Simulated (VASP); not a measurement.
Set up this calculation in VASP 6.6.1, as the native input.

```yaml
Task: single point
Functional: LDA
Potentials_or_basis: VASP PAW LDA potentials, release 64 (Se, W_sv)
Cutoff: 400 eV
k_mesh: 12 × 12 × 1
Occupations: gaussian, width 0.04 eV
Spin: no spin polarisation
Dipole_correction: yes
Further_INCAR_settings: ALGO = Normal; EDIFF = 1e-06; NBANDS = 20; NELMDL = -8
```

The structure of WSe2 lies in POSCAR:

```
WSe2
1.0
    3.2164281848      0.0000000000      0.0000000000
   -1.6082140924      2.7855085175      0.0000000000
    0.0000000000      0.0000000000     24.5600000000
Se W
2 1
Direct
    0.6666666667      0.3333333333      0.3055812515
    0.6666666667      0.3333333333      0.4422438334
    0.3333333333      0.6666666667      0.3738442301
```

These files were run (other wordings do the same):

INCAR

```
PREC = Accurate
ENCUT = 400
EDIFF = 1E-6
ISMEAR = 0
SIGMA = 0.04
LREAL = F
LASPH = T
NELM = 120
ALGO = Normal
ISIF = 2
LWAVE = F
LCHARG = T
LDIPOL = T
IDIPOL = 3
DIPOL = 0.5 0.5 0.374
GGA = CA
LELF = T
LVHAR = T
LVACPOTAV = T
NBANDS = 20
GGA_COMPAT = F
NELMDL = -8
```

KPOINTS

```
Automatic mesh
0
Gamma
  12 12 1
```

Potentials or basis: VASP PAW LDA potentials, release 64 (Se, W_sv).

Launch:

```sh
$ cat potpaw_LDA.64/Se/POTCAR potpaw_LDA.64/W_sv/POTCAR > POTCAR
$ mpirun -np 1 vasp_std > vasp.out
```

Results of the run:

| Property | Result |
| --- | --- |
| Largest force | 0.110 eV/Å |
| Band gap on the k mesh | 1.64 eV (least direct gap 1.89 eV) |

Caveat: spin-orbit coupling is left out, which moves the levels of the heavy elements.

Run time: 82 s on 1 thread of Intel Xeon 8481C (shared host), peak memory 0.25 GiB.
